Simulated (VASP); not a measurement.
Set up this calculation in VASP 6.6.1, as the native input.

```
Task                   : single point
Functional             : PBE
Potentials or basis    : VASP PAW PBE potentials, release 64 (Al)
Cutoff                 : 400 eV
k mesh                 : 15 × 15 × 1
Occupations            : methfessel-paxton, width 0.1 eV
Spin                   : no spin polarisation
Dipole correction      : yes
Further INCAR settings : ALGO = Normal; EDIFF = 1e-06; NBANDS = 12; NELMDL = -8
```

The structure of Al lies in POSCAR:

```
Al
1.0
    2.9361876910      0.0000000000      0.0000000000
   -1.4680938455      2.5428131307      0.0000000000
    0.0000000000      0.0000000000     26.2913564292
Al
3
Direct
    0.6666666667      0.3333333333      0.5905216534
    0.3333333333      0.6666666667      0.6757164433
    0.0000000000      1.0000000000      0.7625684258
```

These files were run (other wordings do the same):

INCAR

```
SYSTEM = Al
PREC     = Accurate       ! precision mode
ENCUT    = 400            ! plane-wave cutoff, eV
EDIFF    = 1E-6           ! SCF threshold, eV
ISMEAR   = 1              ! smearing method
SIGMA    = 0.1            ! smearing width, eV
LREAL    = .False.        ! projectors in reciprocal space
LASPH    = .True.         ! aspherical terms in the spheres
NELM     = 120            ! most SCF steps
ALGO     = Normal         ! electronic algorithm
ISIF     = 2              ! what is computed and relaxed
LWAVE    = .False.        ! write WAVECAR
LCHARG   = .True.         ! write CHGCAR
LDIPOL   = .True.       
IDIPOL   = 3            
DIPOL    = 0.5 0.5 0.676
GGA      = PE             ! functional
LELF     = .True.         ! ELF
LVHAR    = .True.       
LVACPOTAV= .True.       
NBANDS   = 12             ! bands
GGA_COMPAT= .False.      
NELMDL   = -8
```

KPOINTS

```
Automatic mesh
0
Gamma
  15 15 1
  0 0 0
```

Potentials or basis: VASP PAW PBE potentials, release 64 (Al).

Launch:

```sh
$ cat potpaw_PBE.64/Al/POTCAR > POTCAR
$ mpirun -np 1 vasp_std > vasp.out
```

Results of the run:

```yaml
Largest_force: 0.232 eV/Å
Band_gap_on_the_k_mesh: zero (an odd number of electrons rules out a gap without spin polarisation)
```

Run time: 66 s on 1 thread of Intel Xeon 8481C, on a shared host, peak memory 0.25 GiB.
